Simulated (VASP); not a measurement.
Here is a VASP 6.6.1 calculation.

Contents of POSCAR:

```
InAs
1.0
    0.0000000000      3.0946883600      3.0946883600
    3.0946883600      0.0000000000      3.0946883600
    3.0946883600      3.0946883600      0.0000000000
In As
1 1
Direct
    0.0000000000      0.0000000000      0.0000000000
    0.2500000000      0.2500000000      0.2500000000
```

The input INCAR.step1:

```
PREC = Accurate
ENCUT = 550
ISMEAR = -1
SIGMA = 0.1
LREAL = False
LASPH = True
NELM = 120
NBANDS = 16
GGA = PE
ALGO = Normal
EDIFF = 1E-5
LWAVE = True
LCHARG = False
GGA_COMPAT = False
```

File INCAR.step2:

```
PREC = Accurate
ENCUT = 550
EDIFF = 1E-6
ISMEAR = -1
SIGMA = 0.1
LREAL = False
LASPH = True
NELM = 120
ALGO = Normal
ISIF = 2
LWAVE = False
LCHARG = False
METAGGA = R2SCAN
LMIXTAU = True
NBANDS = 16
ISTART = 1
GGA_COMPAT = False
```

The input KPOINTS:

```
Automatic mesh
0
Gamma
  10 10 10
```

Potentials or basis: VASP PAW PBE potentials, release 64 (In_d, As).

Run with:

```sh
$ cat potpaw_PBE.64/In_d/POTCAR potpaw_PBE.64/As/POTCAR > POTCAR
$ cp INCAR.step1 INCAR
$ mpirun -np 1 vasp_std > vasp.out
$ cp INCAR.step2 INCAR
$ mpirun -np 1 vasp_std > vasp.out
```

(1) Estimate the pressure.

(2) Predict the band gap on the k mesh.

Answers

(1) -2.0 GPa.

(2) zero (filled and empty bands touch).

Caveat: semilocal functionals underestimate gaps, and a narrow one can read as zero; the PAW data sets were made with another functional, which shifts forces and pressure a little; spin-orbit coupling is left out, which moves the levels of the heavy elements.

Cost: the r2SCAN single point behind this (2 atoms in its input) took 5.1 min of wall time on one MPI rank of Intel Xeon 8481C. The host was shared, so the time is rough.
